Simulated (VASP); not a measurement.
# I (Cmce) in VASP: a series of runs

I is run at these levels: PBE; tasks: single point, relaxation of cell and atoms.

Program: VASP 6.6.1. These are calculated values, not measurements. Logs are shortened: lines on timing, memory, paths and dates and some standing lists are left out, and cuts for length are marked.

**1. The cell of the first run**

It takes space group Cmce (No. 64, orthorhombic). The conventional cell has a = 6.104 Å, b = 4.017 Å, c = 9.183 Å, α = 90.00°, β = 90.00°, γ = 90.00°. Within 4.1 Å of I (site symmetry m) lie 14 I at 2.80 to 4.02 Å.

**2. Single point, PBE**

Input file INCAR:

```
PREC     = Accurate       # precision mode
ENCUT    = 520            # plane-wave cutoff, eV
EDIFF    = 1E-7           # SCF threshold, eV
ISMEAR   = 0              # smearing method
SIGMA    = 0.02           # smearing width, eV
LREAL    = False          # projectors in reciprocal space
LASPH    = True           # aspherical terms in the spheres
NELM     = 60             # most SCF steps
ALGO     = Normal         # electronic algorithm
ISIF     = 2              # what is computed and relaxed
LWAVE    = False          # write WAVECAR
LCHARG   = True           # write CHGCAR
GGA      = PE             # functional
LELF     = True           # ELF
LVHAR    = True         
NBANDS   = 22             # bands
```

Input file KPOINTS:

```
regular mesh
0
Gamma
  9 9 9
```

Input file POSCAR:

```
I
1.0
    3.0518028059     -2.0083143947      0.0000000000
    3.0518028059      2.0083143947      0.0000000000
    0.0000000000      0.0000000000      9.1828734465
I
4
Direct
    0.7977819751      0.2022180249      0.8759638710
    0.2977819751      0.7022180249      0.6240361290
    0.2022180249      0.7977819751      0.1240361290
    0.7022180249      0.2977819751      0.3759638710
```

Potentials or basis: VASP PAW PBE potentials, release 64 (I).

Run with:

```sh
$ cat potpaw_PBE.64/I/POTCAR > POTCAR
$ mpirun -np 1 vasp_std > vasp.out
```

OUTCAR:

```text
PREC = Accurate
   ENCUT = 520
   EDIFF = 1E-7
   ISMEAR = 0
   LREAL = False
   LASPH = True
   NELM = 60
   ISIF = 2
   GGA = PE

 ion  position               nearest neighbor table
   1  0.798  0.202  0.876-   3 2.80   2 3.06   2 3.06   3 3.30
   2  0.298  0.702  0.624-   4 2.80   1 3.06   1 3.06   4 3.30
   3  0.202  0.798  0.124-   1 2.80   4 3.06   4 3.06   1 3.30
   4  0.702  0.298  0.376-   2 2.80   3 3.06   3 3.06   2 3.30

  LATTYP: Found a base centered orthorhombic cell.
 ALAT       =     4.0166287894
 B/A-ratio  =     1.5195841916
 C/A-ratio  =     2.2862141184

  Lattice vectors:

 A1 = (  -3.0518028059,  -2.0083143947,   0.0000000000)
 A2 = (   3.0518028059,  -2.0083143947,   0.0000000000)
 A3 = (   0.0000000000,   0.0000000000,   9.1828734465)

Analysis of symmetry for initial positions (statically):
=====================================================================
 Subroutine PRICEL returns:
 Original cell was already a primitive cell.

 Routine SETGRP: Setting up the symmetry group for a
 base centered orthorhombic supercell.

 Subroutine GETGRP returns: Found  8 space group operations
 (whereof  4 operations were pure point group operations)
 out of a pool of  8 trial point group operations.

The static configuration has the point symmetry C_2h.
 The point group associated with its full space group is D_2h.

Analysis of symmetry for dynamics (positions and initial velocities):
=====================================================================
 Subroutine PRICEL returns:
 Original cell was already a primitive cell.

 Routine SETGRP: Setting up the symmetry group for a
 base centered orthorhombic supercell.

 Subroutine GETGRP returns: Found  8 space group operations
 (whereof  4 operations were pure point group operations)
 out of a pool of  8 trial point group operations.

The dynamic configuration has the point symmetry C_2h.
 The point group associated with its full space group is D_2h.

 Subroutine INISYM returns: Found  8 space group operations
 (whereof  4 operations are pure point group operations),
 and found     1 'primitive' translations

----------------------------------------------------------------------------------------

                                     Primitive cell

  volume of cell :     112.5633

  direct lattice vectors                    reciprocal lattice vectors
     3.051802806 -2.008314395  0.000000000     0.163837584 -0.248965003  0.000000000
     3.051802806  2.008314395  0.000000000     0.163837584  0.248965003  0.000000000
     0.000000000  0.000000000  9.182873447     0.000000000  0.000000000  0.108898375

  length of vectors
     3.653330956  3.653330956  9.182873447     0.298037459  0.298037459  0.108898375

  position of ions in fractional coordinates (direct lattice)
     0.797781975  0.202218025  0.875963871
     0.297781975  0.702218025  0.624036129
     0.202218025  0.797781975  0.124036129
     0.702218025  0.297781975  0.375963871

  ion indices of the primitive-cell ions
   primitive index   ion index
                 1           1
                 2           2
                 3           3
                 4           4

----------------------------------------------------------------------------------------

 KPOINTS: regular mesh

Automatic generation of k-mesh.
 Grid dimensions read from file:
 generate k-points for:    9    9    9

 Generating k-lattice:

  Cartesian coordinates                     Fractional coordinates (reciprocal lattice)
     0.018204176 -0.027662778  0.000000000     0.111111111  0.000000000  0.000000000
     0.018204176  0.027662778  0.000000000     0.000000000  0.111111111  0.000000000
     0.000000000  0.000000000  0.012099819     0.000000000  0.000000000  0.111111111

  Length of vectors
     0.033115273  0.033115273  0.012099819

  Shift w.r.t. Gamma in fractional coordinates (k-lattice)
     0.000000000  0.000000000  0.000000000

 Subroutine IBZKPT returns following result:
 ===========================================

 Found    125 irreducible k-points:

 Following reciprocal coordinates:
            Coordinates               Weight
  0.000000  0.000000  0.000000      1.000000
  0.111111 -0.000000  0.000000      4.000000
  0.222222 -0.000000  0.000000      4.000000
  0.333333  0.000000  0.000000      4.000000
  0.444444 -0.000000  0.000000      4.000000
  0.111111  0.111111  0.000000      2.000000
[... 16 lines left out ...]
 -0.333333  0.333333  0.000000      2.000000
  0.444444  0.444444  0.000000      2.000000
 [... further k-points ...]
   k-points           NKPTS =    125   k-points in BZ     NKDIM =    125   number of bands    NBANDS=     22
   number of dos      NEDOS =    301   number of ions     NIONS =      4
   total plane-waves  NPLWV =  54880
   dimension x,y,z NGX =    28 NGY =   28 NGZ =   70
   dimension x,y,z NGXF=    56 NGYF=   56 NGZF=  140
   ions per type =               4
[... 40 lines left out ...]
   IVDW    =     0    specifies the selected vdW correction
   LEPSILON=     F    determine dielectric tensor
   LRPA    =     F    only Hartree local field effects (RPA)
 non-spin polarized calculation
 Gauss-broadening in eV      SIGMA  =   0.02
  energy-cutoff  :      520.00
  volume of cell :      112.56
 maximum number of plane-waves:      3054
   NGX = 13   NGY = 13   NGZ = 35

 number of electron      28.0000001 magnetization

 Free energy of the ion-electron system (eV)
  ---------------------------------------------------
  ext. energy  EPLUGINS =         0.00000000
  ---------------------------------------------------
  free energy    TOTEN  =        -4.18048890 eV

  energy without entropy =       -4.18048877  energy(sigma->0) =       -4.18048884

 E-fermi :   7.8648     XC(G=0): -10.0475

 val. band max:        7.8099256190   @ k =  -0.2222   0.1111   0.2222
 cond. band min:       7.9173319893   @ k =   0.4444   0.4444   0.3333
 fundamental gap:      0.1074063703
 Fermi energy:         7.8648441531

 k-point     1 :       0.0000    0.0000    0.0000
  band No.  band energies     occupation
      1      -7.8346      2.00000
      2      -6.4513      2.00000
      3      -6.1490      2.00000
      4      -3.4507      2.00000
      5       1.4056      2.00000
      6       4.3643      2.00000
[... 14 lines left out ...]
     21      14.4625      0.00000
     22      14.8746      0.00000

 k-point     2 :       0.1111   -0.0000    0.0000
  band No.  band energies     occupation
      1      -7.7123      2.00000
      2      -6.3604      2.00000
      3      -6.0486      2.00000
      4      -3.5063      2.00000
      5       1.5239      2.00000
      6       4.1223      2.00000
[... 14 lines left out ...]
     21      14.6131      0.00000
     22      14.7209      0.00000

 k-point     3 :       0.2222   -0.0000    0.0000
  band No.  band energies     occupation
      1      -7.3562      2.00000
      2      -6.1161      2.00000
      3      -5.7684      2.00000
      4      -3.7134      2.00000
      5       1.7830      2.00000
      6       3.0601      2.00000
[... 14 lines left out ...]
     21      15.1475      0.00000
     22      15.7764      0.00000

 k-point     4 :       0.3333    0.0000    0.0000
  band No.  band energies     occupation
      1      -6.8072      2.00000
      2      -5.8262      2.00000
      3      -5.3805      2.00000
      4      -4.1258      2.00000
      5       1.5423      2.00000
      6       1.8317      2.00000
[... 14 lines left out ...]
     21      15.7929      0.00000
     22      16.5175      0.00000

 k-point     5 :       0.4444   -0.0000    0.0000
  band No.  band energies     occupation
      1      -6.1736      2.00000
      2      -5.7534      2.00000
      3      -5.0028      2.00000
      4      -4.6293      2.00000
      5       1.0038      2.00000
      6       1.0672      2.00000
[... 417 lines left out ...]
 k-point    22 :      -0.4444    0.3333    0.0000
  band No.  band energies     occupation
      1      -6.2906      2.00000
      2      -5.3655      2.00000
      3      -4.9065      2.00000
      4      -3.7104      2.00000
      5       1.9300      2.00000
      6       2.1450      2.00000
[... 14 lines left out ...]
     21      16.4008      0.00000
     22      16.6640      0.00000

 k-point    23 :      -0.3333    0.3333    0.0000
  band No.  band energies     occupation
      1      -5.9667      2.00000
      2      -5.4803      2.00000
      3      -4.7836      2.00000
      4      -4.3154      2.00000
      5       1.5506      2.00000
      6       1.6024      2.00000
[... 14 lines left out ...]
     21      16.3403      0.00000
     22      16.4058      0.00000

 k-point    24 :       0.4444    0.4444    0.0000
  band No.  band energies     occupation
      1      -6.5628      2.00000
      2      -5.3800      2.00000
      3      -5.0222      2.00000
      4      -3.0063      2.00000
      5       1.5704      2.00000
      6       2.5366      2.00000
[... 14 lines left out ...]
     21      14.9416      0.00000
     22      15.5110      0.00000

 [... further k-points ...]
[... 5 lines left out ...]
  --------------------------------------------------------------------------------------
  -------------------------------------------------------------------------------------
  Total       10.5116992     10.4694953     10.4468130      0.0000000      0.0000000      0.0000000
  in kB      149.6189983    149.0182866    148.6954361      0.0000000      0.0000000      0.0000000
  external PRESSURE =     149.1109070 kB  Pullay stress =       0.0000000 kB

 VOLUME and BASIS-vectors are now :
 -----------------------------------------------------------------------------
  energy-cutoff  :      520.00
  volume of cell :      112.56
      direct lattice vectors                 reciprocal lattice vectors
     3.051802806 -2.008314395  0.000000000     0.163837584 -0.248965003  0.000000000
     3.051802806  2.008314395  0.000000000     0.163837584  0.248965003  0.000000000
     0.000000000  0.000000000  9.182873447     0.000000000  0.000000000  0.108898375

 POSITION                                       TOTAL-FORCE (eV/Angst)
 -----------------------------------------------------------------------------------
      3.05180     -1.19608      8.04387         0.000000     -0.009704      0.006949
      3.05180      0.81223      5.73044         0.000000     -0.009704     -0.006949
      3.05180      1.19608      1.13901         0.000000      0.009704     -0.006949
      3.05180     -0.81223      3.45243         0.000000      0.009704      0.006949
 -----------------------------------------------------------------------------------
    total drift:                                0.000000      0.000000     -0.000000

  FREE ENERGIE OF THE ION-ELECTRON SYSTEM (eV)
  ---------------------------------------------------
  free  energy   TOTEN  =        -4.1804889006 eV

  energy  without entropy=       -4.1804887716  energy(sigma->0) =       -4.18048884
```

Run time: 7.8 min. Hardware: 1 thread of Intel Xeon 8259CL, shared host; peak memory 0.38 GiB.

Results:

```yaml
Free_energy: -4.1805 eV
Pressure: 14.9 GPa
Largest_force: 0.012 eV/Å
Band_gap_on_the_k_mesh: 0.11 eV (least direct gap 0.74 eV)
```

Forces on the atoms (eV/Å):
```
I    0.000 -0.010  0.007
I    0.000 -0.010 -0.007
I    0.000  0.010 -0.007
I    0.000  0.010  0.007
```

Caveat: the cell stands under pressure; spin-orbit coupling is left out, which moves the levels of the heavy elements.

**3. Single point, PBE**

This run uses another cell than the first one, of 30.42 Å³/atom.

Input file INCAR:

```
SYSTEM = I
ALGO = Normal
EDIFF = 1E-6
ENCUT = 520
GGA = PE
ISIF = 2
ISMEAR = 0
LASPH = .TRUE.
LCHARG = .FALSE.
LREAL = .FALSE.
LWAVE = .FALSE.
NBANDS = 22
NELM = 100
PREC = Accurate
SIGMA = 0.02
```

Input file KPOINTS:

```
k-points
0
G
  9 9 9
  0 0 0
```

Input file POSCAR:

```
I
1.0
    3.1712204766     -2.0610997646      0.0000000000
    3.1712204766      2.0610997646      0.0000000000
    0.0000000000      0.0000000000      9.3083481756
I
4
Direct
    0.8053268329      0.1946731671      0.8762797776
    0.3053268329      0.6946731671      0.6237202224
    0.1946731671      0.8053268329      0.1237202224
    0.6946731671      0.3053268329      0.3762797776
```

Potentials or basis: VASP PAW PBE potentials, release 64 (I).

Run with:

```sh
$ cat potpaw_PBE.64/I/POTCAR > POTCAR
$ mpirun -np 1 vasp_std > vasp.out
```

It took 6.5 min on 1 thread of Intel Xeon 8259CL, shared host; peak memory 0.39 GiB.

It converged, with:

```
Free energy            : -4.8772 eV
Pressure               : 9.8 GPa
Largest force          : 0.014 eV/Å
Band gap on the k mesh : 0.36 eV (least direct gap 0.86 eV)
```

Forces in eV/Å, atoms in the order of the input:
```
I    0.000 -0.009  0.010
I    0.000 -0.009 -0.010
I    0.000  0.009 -0.010
I    0.000  0.009  0.010
```

Stress tensor (GPa, compression positive):
```
9.88 0.00 0.00
0.00 9.82 0.00
0.00 0.00 9.79
```

Levels at points of the mesh, in eV from the valence-band top:
```tsv
k point	band 12	band 13	band 14	band 15	band 16	band 17
(0.00, 0.00, 0.00)	-0.50	-0.16	-0.10	1.35	2.20	3.87
```

Caveat: the cell stands under pressure; spin-orbit coupling is left out, which moves the levels of the heavy elements.

**4. Single point, PBE**

This run uses another cell than the first one, of 34.07 Å³/atom.

Input file INCAR:

```
SYSTEM = I
  ALGO = Normal
  EDIFF = 1E-6
  ENCUT = 520
  GGA = PE
  ISIF = 2
  ISMEAR = 0
  LASPH = .True.
  LCHARG = .False.
  LREAL = .False.
  LWAVE = .False.
  NBANDS = 22
  NELM = 100
  PREC = Accurate
  SIGMA = 0.02
```

Input file KPOINTS:

```
k-points
0
Gamma
  9 9 9
  0 0 0
```

Input file POSCAR:

```
I
1.0
    3.3656580501     -2.1368886047      0.0000000000
    3.3656580501      2.1368886047      0.0000000000
    0.0000000000      0.0000000000      9.4732242687
I
4
Direct
    0.8158966517      0.1841033483      0.8768067478
    0.3158966517      0.6841033483      0.6231932522
    0.1841033483      0.8158966517      0.1231932522
    0.6841033483      0.3158966517      0.3768067478
```

Run with:

```sh
$ cat potpaw_PBE.64/I/POTCAR > POTCAR
$ mpirun -np 1 vasp_std > vasp.out
```

It took 8.2 min on 1 thread of Intel Xeon 8259CL, shared host; peak memory 0.42 GiB.

The run converged. Its results:

* Free energy: -5.5298 eV
* Pressure: 4.9 GPa
* Largest force: 0.014 eV/Å
* Band gap on the k mesh: 0.61 eV (least direct gap 1.03 eV)

Forces on the atoms (eV/Å):
```
I    0.000 -0.010  0.010
I    0.000 -0.010 -0.010
I    0.000  0.010 -0.010
I    0.000  0.010  0.010
```

Stress tensor (GPa, compression positive):
```
5.00 0.00 0.00
0.00 4.94 0.00
0.00 0.00 4.90
```

Levels at points of the mesh, in eV from the valence-band top:
```
           k point  band 11  band 12  band 13  band 14  band 15  band 16  band 17  band 18
(0.00, 0.00, 0.00)    -1.02    -0.70    -0.26    -0.06     1.22     2.06     4.28     5.69
```

Caveat: the cell stands under pressure; spin-orbit coupling is left out, which moves the levels of the heavy elements. A k mesh can miss the band edges.

**5. Relaxation of cell and atoms, PBE, target pressure 15 GPa, at which the enthalpy is minimised**

This run uses another cell than the first one, of 30.42 Å³/atom.

Input file INCAR:

```
PREC = Accurate
ENCUT = 600
EDIFF = 1E-7
ISMEAR = 0
SIGMA = 0.02
LREAL = False
LASPH = True
NELM = 60
ALGO = Normal
ISIF = 3
LWAVE = False
LCHARG = False
GGA = PE
IBRION = 2
NSW = 80
EDIFFG = -0.003
PSTRESS = 150.0
```

Input file KPOINTS:

```
Automatic mesh
0
Gamma
  9 9 9
```

Input file POSCAR:

```
I
1.0
    3.1712204766     -2.0610997646      0.0000000000
    3.1712204766      2.0610997646      0.0000000000
    0.0000000000      0.0000000000      9.3083481756
I
4
Direct
    0.8053268329      0.1946731671      0.8762797776
    0.3053268329      0.6946731671      0.6237202224
    0.1946731671      0.8053268329      0.1237202224
    0.6946731671      0.3053268329      0.3762797776
```

Run with:

```sh
$ cat potpaw_PBE.64/I/POTCAR > POTCAR
$ mpirun -np 1 vasp_std > vasp.out
```

Wall time 45 min (1 thread of AMD EPYC 9755, shared host); peak memory 0.44 GiB.

The run converged. Its results:

```yaml
Free_energy: -4.1738 eV
Relaxed_volume: 28.12 Å³/atom
Relaxed_cell: a = 3.652 Å, b = 3.652 Å, c = 9.184 Å, α = 90.00°, β = 90.00°, γ = 66.67°
Space_group_after_relaxing_to_0.1_Å: Cmce (No. 64)
Energy_change_on_relaxing_the_run_minimises_the_enthalpy: +175.8 meV/atom
Ionic_steps: 23
Pressure_after_relaxing: 15.0 GPa
Band_gap_on_the_k_mesh: 0.12 eV (least direct gap 0.75 eV)
```

The path:
```tsv
step	energy change (eV)	largest force (eV/Å)	pressure (GPa)	volume (Å³)
1	0.0000	0.0136	9.83	121.68
2	1.6467	0.5827	23.73	105.19
3	0.5623	0.2111	14.87	114.31
4	0.6863	0.0728	14.95	112.71
5	0.6809	0.0753	14.94	112.76
6	0.6980	0.0661	15.07	112.57
7	0.7450	0.0510	15.43	112.06
8	0.7380	0.0431	15.35	112.13
9	0.7178	0.0248	15.12	112.34
10	0.7094	0.0224	15.02	112.42
11	0.7080	0.0181	15.02	112.44
12	0.7040	0.0050	15.00	112.48
13	0.7030	0.0019	15.00	112.49
14	0.7029	0.0016	15.00	112.49
15	0.7027	0.0014	15.00	112.49
16	0.7023	0.0008	14.99	112.50
17	0.7011	0.0019	14.98	112.51
18	0.7014	0.0014	14.98	112.51
19	0.7018	0.0008	14.99	112.50
20	0.7016	0.0011	14.99	112.51
21	0.7015	0.0013	14.98	112.51
22	0.7019	0.0014	14.98	112.50
23	0.7032	0.0016	14.99	112.49
```

Final structure:
```
CELL_PARAMETERS angstrom
3.05129 -2.00718 0.00000
3.05129 2.00718 0.00000
0.00000 0.00000 9.18355
ATOMIC_POSITIONS crystal
I 0.79826 0.20174 0.87598
I 0.29826 0.70174 0.62402
I 0.20174 0.79826 0.12402
I 0.70174 0.29826 0.37598
```

Levels at points of the mesh, in eV from the valence-band top:
```tsv
k point	band 12	band 13	band 14	band 15	band 16	band 17
(0.00, 0.00, 0.00)	-0.39	-0.16	-0.11	1.45	2.32	3.55
```

Caveat: the cell is relaxed towards a set pressure, so the run minimises the enthalpy, not the energy; spin-orbit coupling is left out, which moves the levels of the heavy elements. A k mesh can miss the band edges.

**6. The runs side by side**

```csv
task,cell,cutoff (eV),gap on the mesh (eV),pressure (GPa),largest force (eV/Å)
single point,"a = 3.653, b = 3.653, c = 9.183 Å, angles 90.0, 90.0, 66.7°, 4 atoms, atomic positions A",520,0.11,14.9,0.01
single point,"a = 3.782, b = 3.782, c = 9.308 Å, angles 90.0, 90.0, 66.0°, 4 atoms, atomic positions B",520,0.36,9.8,0.01
single point,"a = 3.987, b = 3.987, c = 9.473 Å, angles 90.0, 90.0, 64.8°, 4 atoms, atomic positions C",520,0.61,4.9,0.01
relaxation of cell and atoms,"relaxed to 15 GPa from a = 3.782, b = 3.782, c = 9.308 Å, angles 90.0, 90.0, 66.0°, 4 atoms, atomic positions B",600,0.12,15.0,-
```

Alike in all rows: level PBE; potentials or basis VASP PAW PBE potentials, release 64 (I); no spin polarisation; k mesh 9 × 9 × 9; smearing gaussian 0.02 eV.

Caveats: spin-orbit coupling is left out, which moves the levels of the heavy elements; the cell stands under pressure (at least some runs); the cell is relaxed towards a set pressure, so the run minimises the enthalpy, not the energy (at least some runs).

Total energies depend on the potentials used, so only differences within one code and one set of settings carry meaning.
